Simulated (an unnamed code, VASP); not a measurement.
## AlN in VASP and in the unnamed code

Contents of INCAR:

```
PREC = Accurate ; ENCUT = 520
EDIFF = 1E-6 ; ISMEAR = 0
SIGMA = 0.05 ; LREAL = Auto
LASPH = True ; NELM = 100
ALGO = Normal ; ISIF = 2
LWAVE = False ; LCHARG = False
GGA = PE ; NBANDS = 46
```

File KPOINTS:

```
Automatic mesh
0
Gamma
  4 8 3
```

The input POSCAR:

```
AlN
1.0
   -1.5651197814     -2.7108669814      5.0179796556
    1.5651197814     -2.7108669814      0.0000000000
    7.8255989072      2.1686935851      5.5197776212
Al N
8 8
Direct
    0.6581516535      0.9893240900      0.0981155127
    0.8331516535      0.4143240900      0.8481155127
    0.3831516535      0.4643240900      0.3481155127
    0.1081516535      0.9393240900      0.5981155127
    0.9289849868      0.2184907567      0.3064488460
    0.2039849868      0.7434907567      0.0564488460
    0.6539849868      0.6934907567      0.5564488460
    0.3789849868      0.1684907567      0.8064488460
    0.9347700132      0.7890142433      0.1935011540
    0.1097700132      0.2140142433      0.9435011540
    0.6597700132      0.2640142433      0.4435011540
    0.3847700132      0.7390142433      0.6935011540
    0.2056033465      0.0181809100      0.4018344873
    0.4806033465      0.5431809100      0.1518344873
    0.9306033465      0.4931809100      0.6518344873
    0.6556033465     -0.0318190900      0.9018344873
```

Input for the unnamed code:

```yaml
crystal:
  lattice:
    - [-1.5651197814, -2.7108669814, 5.0179796556]
    - [1.5651197814, -2.7108669814, 0.0]
    - [7.8255989072, 2.1686935851, 5.5197776212]
  atoms:
    - { symbol: Al, position: [0.6581516535, 0.98932409, 0.0981155127] }
    - { symbol: Al, position: [0.8331516535, 0.41432409, 0.8481155127] }
    - { symbol: Al, position: [0.3831516535, 0.46432409, 0.3481155127] }
    - { symbol: Al, position: [0.1081516535, 0.93932409, 0.5981155127] }
    - { symbol: Al, position: [0.9289849868, 0.2184907567, 0.306448846] }
    - { symbol: Al, position: [0.2039849868, 0.7434907567, 0.056448846] }
    - { symbol: Al, position: [0.6539849868, 0.6934907567, 0.556448846] }
    - { symbol: Al, position: [0.3789849868, 0.1684907567, 0.806448846] }
    - { symbol: "N", position: [0.9347700132, 0.7890142433, 0.193501154] }
    - { symbol: "N", position: [0.1097700132, 0.2140142433, 0.943501154] }
    - { symbol: "N", position: [0.6597700132, 0.2640142433, 0.443501154] }
    - { symbol: "N", position: [0.3847700132, 0.7390142433, 0.693501154] }
    - { symbol: "N", position: [0.2056033465, 0.01818091, 0.4018344873] }
    - { symbol: "N", position: [0.4806033465, 0.54318091, 0.1518344873] }
    - { symbol: "N", position: [0.9306033465, 0.49318091, 0.6518344873] }
    - { symbol: "N", position: [0.6556033465, -0.03181909, 0.9018344873] }
basis:
  ecutwfc: 420
kpoints:
  mp_grid: { grid: [4, 8, 3] }
hamiltonian:
  xc: pbe
scf:
  occupations: { method: gaussian, width: 0.05 }
output:
  forces: true
  stress: true
  eigenvalues: true
```

Alike in both runs: task single point; functional PBE; k mesh 4 × 8 × 3; occupations gaussian, width 0.05 eV; no spin polarisation.

|  | VASP | unnamed code |
| --- | --- | --- |
| version | VASP 6.6.1 | unnamed code |
| potentials or method | VASP PAW PBE potentials, release 64 (Al, N) | scalar-relativistic, plane waves, PAW |
| plane-wave cutoff (eV) | 520 | 420 |
| valence electrons in the cell | 64 | 64 |

```tsv
	VASP	unnamed code	unnamed code less VASP
gap on the k mesh at the Fermi level (eV)	3.36	3.35	-0.004
least direct gap on the mesh (eV)	3.36	3.35	-0.004
pressure (GPa)	1.9	2.2	+0.24
traceless stress, the component that is largest in VASP (GPa)	7.61	7.58	-0.033
rms of the force components (eV/Å)	0.971	0.963	-0.0079
```

Atom by atom the forces differ by 0.009 eV/Å (rms over components).

How long it took:

- unnamed code: 7.1 s of wall time on 2 threads of an Intel Xeon Platinum 8581C (Emerald Rapids), started by `dft run input.yaml --threads 2 --pin off --max-ram 5120MiB --backend cpu --events-out ev --progress --plain --runs-dir out`.

Each time is that of a single run on a host shared with other jobs, which can slow it. A run may also have computed things that aren't shown. The unnamed code was a development build. These times show the scale of the cost.
